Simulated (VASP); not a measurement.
# InSb (P1) in VASP: single point with PBE

Aim: the single point of InSb with PBE.

Everything below comes from runs of VASP 6.6.1. Logs are shortened: lines on timing, memory, paths and dates and some standing lists are left out, and cuts for length are marked.

## 1. The cell of the first run

The typed cell holds 16 atoms: a = 8.453 Å, b = 8.453 Å, c = 7.371 Å, α = 90.00°, β = 90.00°, γ = 120.00°.

## 2. Single point, PBE

INCAR reads:

```
PREC = Accurate
ENCUT = 520
EDIFF = 1E-6
ISMEAR = -1
SIGMA = 0.086
LREAL = Auto
LASPH = True
NELM = 60
ALGO = Normal
ISIF = 2
LWAVE = False
LCHARG = False
GGA = PE
NBANDS = 86
```

KPOINTS reads:

```
Automatic mesh
0
Gamma
  3 3 3
```

POSCAR reads:

```
InSb
1.0
    8.4532474161      0.0000000000      0.0000000000
   -4.2266237080      7.3207270068      0.0000000000
    0.0000000000      0.0000000000      7.3709482320
In Sb
8 8
Direct
    0.0015468098      0.0006853144      0.0010265979
   -0.0038870863     -0.0061376418      0.5027019433
   -0.0014821418      0.4967859062     -0.0037806533
    0.0015234640      0.4996558397      0.5042870853
    0.5027738771     -0.0015691065      0.0010671626
    0.5005896142      0.0007185079      0.5002116260
    0.4958565214      0.4960358441     -0.0025379367
    0.4999886047      0.5046026162      0.4990211414
    0.1628572512      0.3316092784      0.2484394059
    0.3332648492      0.1703681887      0.7537678770
    0.1637912335      0.8311555662      0.2507203879
    0.3359066021      0.6697841615      0.7487390803
    0.6630127439      0.3341463215      0.2473094292
    0.8382466950      0.1660953890      0.7474754708
    0.6691463332      0.8375381290      0.2474315302
    0.8366884750      0.6679997759      0.7542340314
```

Potentials or basis: VASP PAW PBE potentials, release 64 (In_d, Sb).

Launch:

```bash
$ cat potpaw_PBE.64/In_d/POTCAR potpaw_PBE.64/Sb/POTCAR > POTCAR
$ mpirun -np 1 vasp_std > vasp.out
```

OUTCAR:

```text
PREC = Accurate
   ENCUT = 520
   EDIFF = 1E-6
   ISMEAR = -1
   LREAL = Auto
   LASPH = True
   NELM = 60
   ISIF = 2
   GGA = PE

 ion  position               nearest neighbor table
   1  0.002  0.001  0.001-   9 3.03  10 3.04  15 3.04  16 3.04  14 3.05  11 3.05   2 3.67   2 3.70

   2  0.996  0.994  0.503-  14 3.02  16 3.02  15 3.05  11 3.05  10 3.09   9 3.10   1 3.67   1 3.70

   3  0.999  0.497  0.996-  16 3.02  14 3.04   9 3.05  12 3.07  13 3.08  11 3.08   4 3.63   4 3.75

   4  0.002  0.500  0.504-  14 3.03  12 3.04  16 3.06   9 3.06  11 3.06  13 3.12   3 3.63   3 3.75

   5  0.503  0.998  0.001-  15 3.01  12 3.04  13 3.06  14 3.09  11 3.09  10 3.09   6 3.68   6 3.69

   6  0.501  0.001  0.500-  12 3.04  15 3.06  14 3.07  13 3.07  11 3.08  10 3.09   5 3.68   5 3.69

   7  0.496  0.496  0.997-  10 2.99  13 3.03  12 3.05   9 3.06  16 3.07  15 3.11   8 3.67   8 3.70

   8  0.500  0.505  0.499-  12 3.03  15 3.06  13 3.07   9 3.08  10 3.08  16 3.10   7 3.67   7 3.70

   9  0.163  0.332  0.248-   1 3.03   3 3.05   7 3.06   4 3.06   8 3.08   2 3.10
  10  0.333  0.170  0.754-   7 2.99   1 3.04   8 3.08   2 3.09   5 3.09   6 3.09
  11  0.164  0.831  0.251-   1 3.05   2 3.05   4 3.06   6 3.08   3 3.08   5 3.09
  12  0.336  0.670  0.749-   8 3.03   6 3.04   4 3.04   5 3.04   7 3.05   3 3.07
  13  0.663  0.334  0.247-   7 3.03   5 3.06   8 3.07   6 3.07   3 3.08   4 3.12
  14  0.838  0.166  0.747-   2 3.02   4 3.03   3 3.04   1 3.05   6 3.07   5 3.09
  15  0.669  0.838  0.247-   5 3.01   1 3.04   2 3.05   6 3.06   8 3.06   7 3.11
  16  0.837  0.668  0.754-   3 3.02   2 3.02   1 3.04   4 3.06   7 3.07   8 3.10

  LATTYP: Found a hexagonal cell.
 ALAT       =     8.4532474161
 C/A-ratio  =     0.8719664608

  Lattice vectors:

 A1 = (   8.4532474161,   0.0000000000,   0.0000000000)
 A2 = (  -4.2266237080,   7.3207270068,   0.0000000000)
 A3 = (   0.0000000000,   0.0000000000,   7.3709482320)

Analysis of symmetry for initial positions (statically):
=====================================================================
 Subroutine PRICEL returns:
 Original cell was already a primitive cell.

 Routine SETGRP: Setting up the symmetry group for a
 hexagonal supercell.

 Subroutine GETGRP returns: Found  1 space group operations
 (whereof  1 operations were pure point group operations)
 out of a pool of 24 trial point group operations.

The static configuration has the point symmetry C_1 .

Analysis of symmetry for dynamics (positions and initial velocities):
=====================================================================
 Subroutine PRICEL returns:
 Original cell was already a primitive cell.

 Routine SETGRP: Setting up the symmetry group for a
 hexagonal supercell.

 Subroutine GETGRP returns: Found  1 space group operations
 (whereof  1 operations were pure point group operations)
 out of a pool of 24 trial point group operations.

The dynamic configuration has the point symmetry C_1 .

 Subroutine INISYM returns: Found  1 space group operations
 (whereof  1 operations are pure point group operations),
 and found     1 'primitive' translations

----------------------------------------------------------------------------------------

                                     Primitive cell

  volume of cell :     456.1431

  direct lattice vectors                    reciprocal lattice vectors
     8.453247416  0.000000000  0.000000000     0.118297732  0.068299228  0.000000000
    -4.226623708  7.320727007  0.000000000     0.000000000  0.136598455  0.000000000
     0.000000000  0.000000000  7.370948232     0.000000000  0.000000000  0.135667755

  length of vectors
     8.453247416  8.453247416  7.370948232     0.136598455  0.136598455  0.135667755

  position of ions in fractional coordinates (direct lattice)
     0.001546810  0.000685314  0.001026598
     0.996112914  0.993862358  0.502701943
     0.998517858  0.496785906  0.996219347
     0.001523464  0.499655840  0.504287085
     0.502773877  0.998430894  0.001067163
     0.500589614  0.000718508  0.500211626
[... 8 lines left out ...]
     0.669146333  0.837538129  0.247431530
     0.836688475  0.667999776  0.754234031

  ion indices of the primitive-cell ions
   primitive index   ion index
                 1           1
                 2           2
                 3           3
                 4           4
                 5           5
                 6           6
[... 8 lines left out ...]
                15          15
                16          16

----------------------------------------------------------------------------------------

 KPOINTS: Automatic mesh

Automatic generation of k-mesh.
 Grid dimensions read from file:
 generate k-points for:    3    3    3

 Generating k-lattice:

  Cartesian coordinates                     Fractional coordinates (reciprocal lattice)
     0.039432577  0.022766409  0.000000000     0.333333333 -0.000000000  0.000000000
     0.000000000  0.045532818  0.000000000     0.000000000  0.333333333  0.000000000
     0.000000000  0.000000000  0.045222585     0.000000000  0.000000000  0.333333333

  Length of vectors
     0.045532818  0.045532818  0.045222585

  Shift w.r.t. Gamma in fractional coordinates (k-lattice)
     0.000000000  0.000000000  0.000000000

 Subroutine IBZKPT returns following result:
 ===========================================

 Found     14 irreducible k-points:

 Following reciprocal coordinates:
            Coordinates               Weight
  0.000000  0.000000  0.000000      1.000000
  0.333333 -0.000000  0.000000      2.000000
  0.000000  0.333333  0.000000      2.000000
 -0.333333  0.333333  0.000000      2.000000
  0.333333  0.333333  0.000000      2.000000
  0.000000  0.000000  0.333333      2.000000
  0.333333 -0.000000  0.333333      2.000000
  0.000000  0.333333  0.333333      2.000000
 -0.333333  0.333333  0.333333      2.000000
 -0.333333  0.000000  0.333333      2.000000
  0.000000 -0.333333  0.333333      2.000000
  0.333333 -0.333333  0.333333      2.000000
  0.333333  0.333333  0.333333      2.000000
 -0.333333 -0.333333  0.333333      2.000000
   k-points           NKPTS =     14   k-points in BZ     NKDIM =     14   number of bands    NBANDS=     86
   number of dos      NEDOS =    301   number of ions     NIONS =     16
   total plane-waves  NPLWV = 229376
   dimension x,y,z NGX =    64 NGY =   64 NGZ =   56
   dimension x,y,z NGXF=   128 NGYF=  128 NGZF=  112
   ions per type =               8   8
   NGX,Y,Z   is equivalent  to a cutoff of  12.59, 12.59, 12.63 a.u.
   NGXF,Y,Z  is equivalent  to a cutoff of  25.17, 25.17, 25.26 a.u.
 SYSTEM =  unknown system
   PREC   = accura    normal or accurate (medium, high low for compatibility)
   ISTART =      0    job   : 0-new  1-cont  2-samecut
   ICHARG =      2    charge: 1-file 2-atom 10-const
   ISPIN  =      1    spin polarized calculation?
   LNONCOLLINEAR =      F non collinear calculations
   LSORBIT =      F    spin-orbit coupling
   LASPH  =      T    aspherical Exc in radial PAW
   ENCUT  =  520.0 eV  38.22 Ry    6.18 a.u.  15.72 15.72 13.71*2*pi/ulx,y,z
   NELM   =     60;   NELMIN=  2; NELMDL= -5     # of ELM steps
   EDIFF  = 0.1E-05   stopping-criterion for ELM
   LREAL  =      T    real-space projection
   EDIFFG = 0.1E-04   stopping-criterion for IOM
   NSW    =      0    number of steps for IOM
   IBRION =     -1    ionic relax: 0-MD 1-quasi-New 2-CG
   NFREE  =      0    steps in history (QN), initial steepest desc. (CG)
   ISIF   =      2    stress and relaxation
   ISYM   =      2    0-nonsym 1-usesym 2-fastsym
   POTIM  = 0.5000    time-step for ionic-motion
   TEBEG  =    0.0;   TEEND  =   0.0 temperature during run
   PSTRESS=    0.0 pullay stress
   NELECT =     144.0000    total number of electrons
   NUPDOWN=      -1.0000    fix difference up-down
   EMIN   =  10.00;   EMAX   =-10.00  energy-range for DOS
   EFERMI =   0.00;   METHOD = LEGACY
   ISMEAR =    -1;   SIGMA  =   0.09  broadening in eV -4-tet -1-fermi 0-gaus
   EFERMI_NEDOS =   21; number of points for ismear=-14 and -15
   IALGO  =     38    algorithm
   IMIX   =      4    mixing-type and parameters
     AMIX     =   0.40;   BMIX     =  1.00
     AMIX_MAG =   1.60;   BMIX_MAG =  1.00
  volume/ion in A,a.u.               =      28.51       192.39
  Fermi-wavevector in a.u.,A,eV,Ry     =   1.114710  2.106497 16.906309  1.242579
  Thomas-Fermi vector in A             =   2.251308
   LORBIT       =      0    0 simple, 1 ext, 2 COOP (PROOUT), +10 PAW based schemes
   GGA     = PE    functional components
   LHFCALC =     F    Hartree Fock is set to
   AEXX    =    0.0000 exact exchange contribution
   IVDW    =     0    specifies the selected vdW correction
   LEPSILON=     F    determine dielectric tensor
   LRPA    =     F    only Hartree local field effects (RPA)
 non-spin polarized calculation
  energy-cutoff  :      520.00
  volume of cell :      456.14
 maximum number of plane-waves:     12315
   NGX = 31   NGY = 31   NGZ = 27

 number of electron     144.0000000 magnetization

 Free energy of the ion-electron system (eV)
  ---------------------------------------------------
  ext. energy  EPLUGINS =         0.00000000
  ---------------------------------------------------
  free energy    TOTEN  =       -53.17433834 eV

  energy without entropy =      -53.04827337  energy(sigma->0) =      -53.11130585

 E-fermi :   6.7179     XC(G=0):  -9.7806

 val. band max:        6.7112459736   @ k =   0.3333   0.3333   0.0000
 cond. band min:       6.7589830710   @ k =   0.3333   0.3333   0.0000
 fundamental gap:      0.0477370974
 Fermi energy:         6.7179153429

 k-point     1 :       0.0000    0.0000    0.0000
  band No.  band energies     occupation
      1      -7.7631      2.00000
      2      -7.7599      2.00000
      3      -7.7551      2.00000
      4      -7.6654      2.00000
      5      -7.6535      2.00000
      6      -7.6512      2.00000
[... 76 lines left out ...]
     83       9.1384      0.00000
     84       9.3819      0.00000

 k-point     2 :       0.3333   -0.0000    0.0000
  band No.  band energies     occupation
      1      -7.7465      2.00000
      2      -7.7391      2.00000
      3      -7.7303      2.00000
      4      -7.6747      2.00000
      5      -7.6671      2.00000
      6      -7.6616      2.00000
[... 1033 lines left out ...]
     83      10.2984      0.00000
     84      10.3131      0.00000

 k-point    14 :      -0.3333   -0.3333    0.3333
  band No.  band energies     occupation
      1      -7.6958      2.00000
      2      -7.6921      2.00000
      3      -7.6869      2.00000
      4      -7.6833      2.00000
      5      -7.6809      2.00000
      6      -7.6456      2.00000
[... 76 lines left out ...]
     83      10.2900      0.00000
     84      10.3231      0.00000
 [bands above 84 left out]

------------------------ aborting loop because EDIFF is reached ----------------------------------------

  FORCE on cell =-STRESS in cart. coord.  units (eV):
  Direction    XX          YY          ZZ          XY          YZ          ZX
  --------------------------------------------------------------------------------------
  -------------------------------------------------------------------------------------
  Total        3.5053559      3.8116011      5.5527228     -0.3411131      0.0232935      0.0388389
  in kB       12.3123669     13.3880362     19.5036288     -1.1981409      0.0818172      0.1364195
  external PRESSURE =      15.0680106 kB  Pullay stress =       0.0000000 kB

 VOLUME and BASIS-vectors are now :
 -----------------------------------------------------------------------------
  energy-cutoff  :      520.00
  volume of cell :      456.14
      direct lattice vectors                 reciprocal lattice vectors
     8.453247416  0.000000000  0.000000000     0.118297732  0.068299228  0.000000000
    -4.226623708  7.320727007  0.000000000     0.000000000  0.136598455  0.000000000
     0.000000000  0.000000000  7.370948232     0.000000000  0.000000000  0.135667755

 POSITION                                       TOTAL-FORCE (eV/Angst)
 -----------------------------------------------------------------------------------
      0.01018      0.00502      0.00757         0.017357     -0.033088     -0.005342
      4.21971      7.27580      3.70539         0.102721      0.108696     -0.068531
      6.34099      3.63683      7.34308         0.027623      0.035654      0.131124
     -2.09898      3.65784      3.71707        -0.092644     -0.008436     -0.145363
      0.03008      7.30924      0.00787        -0.134310      0.092476     -0.067543
      4.22857      0.00526      3.68703        -0.057357      0.077572     -0.019610
[... 8 lines left out ...]
      2.11650      6.13139      1.82381         0.016122     -0.144038      0.010059
      4.24935      4.89024      5.55942        -0.113325     -0.094108     -0.041314
 -----------------------------------------------------------------------------------
    total drift:                               -0.045551      0.023206     -0.035023

  FREE ENERGIE OF THE ION-ELECTRON SYSTEM (eV)
  ---------------------------------------------------
  free  energy   TOTEN  =       -53.1743383359 eV

  energy  without entropy=      -53.0482733741  energy(sigma->0) =      -53.11130585
```

It took 13 min on 1 thread of Intel Xeon Platinum 8259CL at 2.50GHz (Skylake/Cascade Lake), shared host; peak memory 0.69 GiB.

What came out:

| Quantity | Value |
| --- | --- |
| Free energy | -53.1743 eV |
| Pressure | 1.5 GPa |
| Largest force | 0.230 eV/Å |
| Band gap on the k mesh | zero (bands 72 and 73 overlap by 1.20 eV) |

Forces on the atoms (eV/Å):
```
In   0.017 -0.033 -0.005
In   0.103  0.109 -0.069
In   0.028  0.036  0.131
In  -0.093 -0.008 -0.145
In  -0.134  0.092 -0.068
In  -0.057  0.078 -0.020
In  -0.001  0.183  0.101
In   0.064 -0.066 -0.021
Sb   0.033  0.033  0.077
Sb   0.095 -0.144 -0.152
Sb   0.085 -0.009  0.008
Sb  -0.001 -0.010  0.058
Sb   0.113  0.010  0.108
Sb  -0.154 -0.032  0.027
Sb   0.016 -0.144  0.010
Sb  -0.113 -0.094 -0.041
```

Stress tensor (GPa, compression positive):
```
 1.23 -0.12  0.01
-0.12  1.34  0.01
 0.01  0.01  1.95
```

Levels at points of the mesh, in eV from the Fermi level:
| k point | band 68 | band 69 | band 70 | band 71 | band 72 | band 73 | band 74 | band 75 | band 76 | band 77 |
| --- | --- | --- | --- | --- | --- | --- | --- | --- | --- | --- |
| (0.00, 0.00, 0.00) | 0.15 | 0.42 | 0.43 | 0.43 | 0.69 | 0.70 | 1.12 | 1.13 | 1.18 | 1.42 |

Caveat: spin-orbit coupling is left out, which moves the levels of the heavy elements.

The gap in the log of VASP goes by the Fermi energy; the results here count the filled bands.